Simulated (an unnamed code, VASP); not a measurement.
One calculation of AlAs, two programs

```
Al As
1.0
     0.00000    2.81451    2.81451
     2.81451    0.00000    2.81451
     2.81451    2.81451    0.00000
Al As
1 1
Direct
  0.00000 0.00000 0.00000
  0.25000 0.25000 0.25000
```

Alike in both runs: task single point; functional LDA; k mesh 8 × 8 × 8; occupations gaussian, width 0.02 eV; no spin polarisation.

```csv
,VASP,unnamed code
version,VASP 6.6.1,unnamed code
potentials or method,"VASP PAW LDA potentials, release 64 (Al, As)","scalar-relativistic, plane waves, PAW"
plane-wave cutoff (eV),500,420
valence electrons in the cell,8,18
```

The unnamed code gave:

- gap on the k mesh at the Fermi level (eV): 1.32
- least direct gap on the mesh (eV): 1.98
- pressure (GPa): 0.0

What did VASP give for the same quantities?

gap on the k mesh at the Fermi level (eV): 1.31; least direct gap on the mesh (eV): 2.02; pressure (GPa): 0.4.

LDA's correlation is that of Perdew and Zunger in VASP and of Perdew and Wang (1992) in the unnamed code. VASP's potentials hold 8 valence electrons a cell and the unnamed code's 18, so a difference there can come from the potentials and not from the codes.

Run times:

|  | VASP | unnamed code |
| --- | --- | --- |
| wall time | not given | 2.2 s |
| run on | 1 core | 4 threads |
| processor | Intel Xeon 8259CL | Intel Xeon Platinum 8259CL (Skylake/Cascade Lake) |
| launch command | `mpirun -np 1 vasp_std > vasp.out` | `dft run input.yaml --threads 4 --pin off --max-ram 8192MiB --backend cpu --events-out ev --progress --plain --runs-dir out` |

Each time is that of a single run on a shared host, so it is rough. A time includes anything else that the run computed. The unnamed code was a development build.
